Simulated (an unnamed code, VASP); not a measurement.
**One calculation of ZrSnTe4, two programs**

File INCAR:

```
  PREC = Accurate
  ENCUT = 520
  EDIFF = 1E-6
  ISMEAR = 0
  SIGMA = 0.1
  LREAL = False
  LASPH = True
  NELM = 80
  ALGO = Normal
  ISIF = 2
  LWAVE = False
  LCHARG = False
  GGA = PE
  NBANDS = 34
```

KPOINTS

```
Automatic mesh
0
Gamma
  4 4 4
```

The input POSCAR:

```
ZrSnTe4
1.0
    5.4295954300      0.0000000000      0.0000000000
    0.0000000000      5.4295954300      0.0000000000
    0.0000000000      0.0000000000      6.6550819300
Zr Sn Te
1 1 4
Direct
    0.0000000000      0.0000000000      0.5000000000
    0.0000000000      0.0000000000      0.0000000000
    0.0000000000      0.5000000000      0.0000000000
    0.5000000000      0.0000000000      0.0000000000
    0.0000000000      0.5000000000      0.5000000000
    0.5000000000      0.0000000000      0.5000000000
```

Input for the unnamed code:

```yaml
crystal:
  lattice:
    - [5.42959543, 0.0, 0.0]
    - [0.0, 5.42959543, 0.0]
    - [0.0, 0.0, 6.65508193]
  atoms:
    - { symbol: Zr, position: [0.0, 0.0, 0.5] }
    - { symbol: Sn, position: [0.0, 0.0, 0.0] }
    - { symbol: Te, position: [0.0, 0.5, 0.0] }
    - { symbol: Te, position: [0.5, 0.0, 0.0] }
    - { symbol: Te, position: [0.0, 0.5, 0.5] }
    - { symbol: Te, position: [0.5, 0.0, 0.5] }
basis:
  ecutwfc: 420
kpoints:
  mp_grid: { grid: [4, 4, 4] }
hamiltonian:
  xc: pbe
scf:
  occupations: { method: gaussian, width: 0.1 }
  lower_state_search: "off"
output:
  forces: true
  stress: true
  eigenvalues: true
```

Alike in both runs: task single point; functional PBE; k mesh 4 × 4 × 4; occupations gaussian, width 0.1 eV; no spin polarisation.

|  | VASP | unnamed code |
| --- | --- | --- |
| version | VASP 6.6.1 | unnamed code |
| potentials or method | VASP PAW PBE potentials, release 64 (Zr_sv, Sn_d, Te) | scalar-relativistic, plane waves, PAW |
| plane-wave cutoff (eV) | 520 | 420 |
| valence electrons in the cell | 50 | 90 |

The unnamed code gave:

```
gap on the k mesh at the Fermi level (eV)                     : none
pressure (GPa)                                                : 7.4
traceless stress, the component that is largest in VASP (GPa) : -10.89
```

**Question.** Which values does VASP return?

**Answer.** gap on the k mesh at the Fermi level (eV): none; pressure (GPa): 7.4; traceless stress, the component that is largest in VASP (GPa): -10.90.

A gap of «none» marks a metal or a gap that the smearing closes. VASP's potentials hold 50 valence electrons a cell and the unnamed code's 90, so a difference there can come from the potentials and not from the codes.

Neither program's run includes spin-orbit coupling.

Run times:

|  | unnamed code | VASP |
| --- | --- | --- |
| wall time | 24 s | not given |
| run on | 1 thread | 1 core |
| processor | Intel Xeon at 2.5 GHz (Skylake/Cascade Lake) | AMD EPYC 9R14 (Zen 4) |
| launch command | `dft run input.yaml --threads 1 --pin off --max-ram 2560MiB --backend cpu --events-out ev --progress --plain --runs-dir out` | `mpirun -np 1 vasp_std > vasp.out` |

Each run was timed once on a shared host, so it is rough. A time includes anything else that the run computed. The unnamed code was a development build. These times show the scale of the cost.
